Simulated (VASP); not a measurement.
## Ru: single point with r2SCAN

Crystal: Ru.

```
CELL_PARAMETERS angstrom
-1.57246 1.57246 1.57246
1.57246 -1.57246 1.57246
1.57246 1.57246 -1.57246
ATOMIC_POSITIONS crystal
Ru 0.00000 0.00000 0.00000
```

This isn't the form of Ru at room conditions, which is hcp.

```yaml
Program: VASP 6.6.1
Task: single point
Functional: r2SCAN
Potentials_or_basis: VASP PAW PBE potentials, release 64 (Ru_pv)
Cutoff: 520 eV
k_mesh: 24 × 24 × 24
Occupations: fermi-dirac, width 0.05 eV
Spin: collinear spin, ferromagnetic start
Starting_moments: "[1.333] μB"
Dipole_correction: no
Further_INCAR_settings: ALGO = Normal; EDIFF = 1e-06; NBANDS = 17
```

| Quantity | Value |
| --- | --- |
| Pressure | -14.3 GPa |
| Net moment | 1.52 μB per cell |
| Site moments | Ru +1.54 μB |
| Valence electrons inside the program's atomic spheres | Ru 12.44 |

Levels at points of the mesh, in eV from the Fermi level:
Spin up:
| k point | band 4 | band 5 | band 6 | band 7 | band 8 | band 9 | band 10 | band 11 | band 12 | band 13 |
| --- | --- | --- | --- | --- | --- | --- | --- | --- | --- | --- |
| (0.00, 0.00, 0.00) | -7.65 | -3.01 | -3.01 | -3.01 | -1.10 | -1.10 | 7.46 | 17.76 | 17.76 | 17.76 |
| (0.50, 0.00, 0.00) | -5.99 | -4.50 | -0.98 | -0.75 | 1.22 | 1.50 | 7.45 | 8.95 | 13.98 | 17.76 |
| (0.50, 0.50, 0.50) | -6.24 | -6.24 | 0.98 | 0.98 | 0.98 | 7.45 | 9.11 | 9.11 | 9.11 | 18.47 |
Spin down:
```tsv
k point	band 3	band 4	band 5	band 6	band 7	band 8	band 9	band 10
(0.00, 0.00, 0.00)	-42.90	-7.81	-1.92	-1.92	-1.92	1.34	1.34	10.30
(0.50, 0.00, 0.00)	-42.90	-5.20	-3.59	1.00	1.06	1.74	2.82	9.98
(0.50, 0.50, 0.50)	-43.45	-4.76	-4.76	2.28	2.28	2.28	9.19	9.19
```

Run time: 7.6 min on 1 thread of Intel(R) Xeon(R) Platinum 8259CL CPU @ 2.50GHz (Skylake/Cascade Lake) (shared host), peak memory 0.26 GiB.

Caveat: the cell stands under tension; the PAW data sets were made with another functional, which shifts forces and pressure a little.
